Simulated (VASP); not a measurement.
Input of a VASP 6.6.1 run:

The input POSCAR:

```
Cl
1.0
    9.6548940000      0.0000000000      0.0000000000
    0.0000000000      9.6548940000      0.0000000000
    0.0000000000      0.0000000000      9.6548940000
Cl
24
Direct
    0.2001989872      0.5469039847      0.6426585315
    0.1828192003      0.3455449640      0.6128808871
    0.3233593243      0.3160884003      1.1853056077
    0.3272951521      0.3149594392      0.9835530043
    0.3040012661      0.8242555537      0.8365601942
    0.1754964891      0.9901299797      0.8440900542
    0.9082544045      0.7404224220      0.9444640200
    0.8824954474      0.7850215652      0.7468440358
    0.5500733618      0.3773526669      0.5470489888
    0.5604411607      0.5805449547      0.5288716790
    0.8892588567      0.6574696729      0.3375593766
    0.9512067144      0.4596839696      0.3132504614
    0.2783355260      0.9819890306      0.3161401876
    0.2407690856      0.7910081664      0.3988132858
    0.9571829582      0.1302758995      0.3323392261
    0.9820718902      0.0728749585      0.5306531589
    0.6310789119      0.8869491472      0.5306531589
    0.6204003897      0.8793985724      0.3261558335
    0.9340651487      0.4138730058      0.9690836585
    0.9752670511      0.2144508267      0.9946768965
    0.6216639976      0.0518389948      0.7925203529
    0.5974897290      0.0853038884      1.0045786106
    0.5786081131      0.6349525950      1.0954444451
    0.5527766540      0.6225754524      0.8871770110
```

Contents of INCAR.step1:

```
SYSTEM = Cl
PREC = Accurate
ENCUT = 440
ISMEAR = -1
SIGMA = 0.05
LREAL = .False.
LASPH = .True.
NELM = 120
NBANDS = 102
GGA = PE
ALGO = Normal
EDIFF = 1E-5
LWAVE = .True.
LCHARG = .False.
GGA_COMPAT = .False.
```

INCAR.step2

```
SYSTEM = Cl
PREC = Accurate
ENCUT = 440
EDIFF = 1E-6
ISMEAR = -1
SIGMA = 0.05
LREAL = .False.
LASPH = .True.
NELM = 120
ALGO = Normal
ISIF = 2
LWAVE = .False.
LCHARG = .False.
METAGGA = R2SCAN
LMIXTAU = .True.
IVDW = 12
VDW_S6 = 1.0
VDW_S8 = 0.78981345
VDW_A1 = 0.49484001
VDW_A2 = 5.73083694
NBANDS = 102
ISTART = 1
GGA_COMPAT = .False.
```

KPOINTS

```
regular mesh
0
Gamma
  1 1 1
  0 0 0
```

Potentials or basis: VASP PAW PBE potentials, release 64 (Cl).

Launch:

```console
$ cat potpaw_PBE.64/Cl/POTCAR > POTCAR
$ cp INCAR.step1 INCAR
$ mpirun -np 1 vasp_gam > vasp.out
$ cp INCAR.step2 INCAR
$ mpirun -np 1 vasp_gam > vasp.out
```

Problem. What does it give for the dispersion energy per atom?

Solution. -0.057 eV.

Problem. Predict the largest force.

Solution. 1.477 eV/Å.

Stress tensor (GPa, compression positive):
```
-0.15  0.08  0.03
 0.08 -0.64  0.02
 0.03  0.02 -1.30
```

Caveat: the k points lie up to 0.65 Å⁻¹ apart; the PAW data sets were made with another functional, which shifts forces and pressure a little.

Cost: the r2SCAN+D3(BJ) single point behind this (24 atoms in its input) took 12 min of wall time on one MPI rank of Intel Xeon 8481C. The host was shared with other jobs, which can slow a run.
